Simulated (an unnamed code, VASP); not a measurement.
## One calculation of MgI2, two programs

```
Mg I
1.0
     2.05124    1.18428    8.10983
    -2.05124    1.18428    8.10983
     0.00000   -2.36857    8.10983
Mg I
1 2
Direct
  0.99999 0.99999 0.99999
  0.74262 0.74262 0.74262
  0.59069 0.59069 0.59069
```

Alike in both runs: functional PBE; k mesh 12 × 12 × 12; occupations gaussian, width 0.02 eV; no spin polarisation.

The unnamed code relaxed the structure, and its values are those at the end. VASP's run is a single point on that final structure, the one shown.

|  | VASP | unnamed code |
| --- | --- | --- |
| version | VASP 6.6.1 | unnamed code |
| potentials or method | VASP PAW PBE potentials, release 64 (Mg, I) | scalar-relativistic, plane waves, PAW |
| plane-wave cutoff (eV) | 520 | 420 |
| valence electrons in the cell | 16 | 44 |

The unnamed code gave:

| Item | Value |
| --- | --- |
| gap on the k mesh at the Fermi level (eV) | 2.80 |
| least direct gap on the mesh (eV) | 2.82 |
| pressure (GPa) | 0.0 |
| rms of the force components (eV/Å) | 0.000 |

Task: Estimate VASP's values.

Result: gap on the k mesh at the Fermi level (eV): 2.78; least direct gap on the mesh (eV): 2.80; pressure (GPa): 0.0; rms of the force components (eV/Å): 0.004.

VASP's potentials hold 16 valence electrons a cell and the unnamed code's 44, so a difference there can come from the potentials and not from the codes.

Neither program's run includes spin-orbit coupling.

Cost of the runs:

- unnamed code: 238 s of wall time on 1 thread of an Intel Xeon 6975P-C (Granite Rapids), started by `dft run input.yaml --threads 1 --pin off --max-ram 2560MiB --backend cpu --events-out ev --progress --plain --runs-dir out`.

Each run was timed once on a host shared with other jobs, which can slow it. The unnamed code's time covers its whole relaxation, of 9 steps. The unnamed code was a development build.
